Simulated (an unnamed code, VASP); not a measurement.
# OsBr: VASP beside the unnamed code

The input INCAR:

```
ALGO = Normal ; EDIFF = 1E-6
ENCUT = 600 ; GGA = PE
GGA_COMPAT = F ; ISIF = 2
ISMEAR = -1 ; LASPH = T
LCHARG = F ; LREAL = F
LWAVE = F ; NBANDS = 14
NELM = 120 ; PREC = Accurate
SIGMA = 0.1
```

The input KPOINTS:

```
k-points
0
Gamma
  9 9 9
```

POSCAR

```
OsBr
1.0
    3.5604430000      0.0000000000      0.0000000000
    0.0000000000      3.5604430000      0.0000000000
    0.0000000000      0.0000000000      3.5604430000
Br Os
1 1
Direct
    0.5000000000      0.5000000000      0.5000000000
    0.0000000000      0.0000000000      0.0000000000
```

Input for the unnamed code:

```yaml
crystal:
  lattice:
    - [3.560443, 0.0, 0.0]
    - [0.0, 3.560443, 0.0]
    - [0.0, 0.0, 3.560443]
  atoms:
    - { symbol: Br, position: [0.5, 0.5, 0.5] }
    - { symbol: Os, position: [0.0, 0.0, 0.0] }
  symmetry: { tolerance: 0.0003 }
kpoints:
  mp_grid: { grid: [9, 9, 9], shift: [0, 0, 0] }
  band_path:
    path:
      - [0.0, 0.0, 0.0]
      - [0.0, 0.5, 0.0]
      - [0.5, 0.5, 0.0]
      - [0.0, 0.0, 0.0]
      - [0.5, 0.5, 0.5]
      - [0.0, 0.5, 0.0]
      - [0.5, 0.5, 0.5]
      - [0.5, 0.5, 0.0]
    npoints: 8
magnetization:
  spin_polarized: false
scf:
  occupations: { method: fermi_dirac }
  lower_state_search: "off"
  max_iter: 200
hamiltonian:
  pseudopotentials: { kind: paw }
  xc: pbe
basis:
  ecutwfc: 420
  fft_grid_basis: typed
output:
  forces: true
  stress: true
  eigenvalues: true
  bader: true
  populations: true
  elf: true
  write_potential: true
  volumetric_format: npy
  dos:
    e_range: [-12, 8]
    de: 0.05
    projected: { site_lists: { Br: [Br], Os: [Os] } }
checkpoint:
  read: saved_state
```

Alike in both runs: task single point; functional PBE; k mesh 9 × 9 × 9; no spin polarisation.

|  | VASP | unnamed code |
| --- | --- | --- |
| version | VASP 6.6.1 | unnamed code |
| potentials or method | VASP PAW PBE potentials, release 64 (Br, Os), cutoff 600 eV | PAW plane waves |
| occupations | fermi-dirac, width 0.1 eV | fermi-dirac |
| valence electrons in the cell | 15 | 23 |

```tsv
	VASP	unnamed code	unnamed code less VASP
pressure (GPa)	-19.5	-19.5	-0.03
```

VASP's potentials hold 15 valence electrons a cell and the unnamed code's 23, so a difference there can come from the potentials and not from the codes.

Spin-orbit coupling is off throughout.
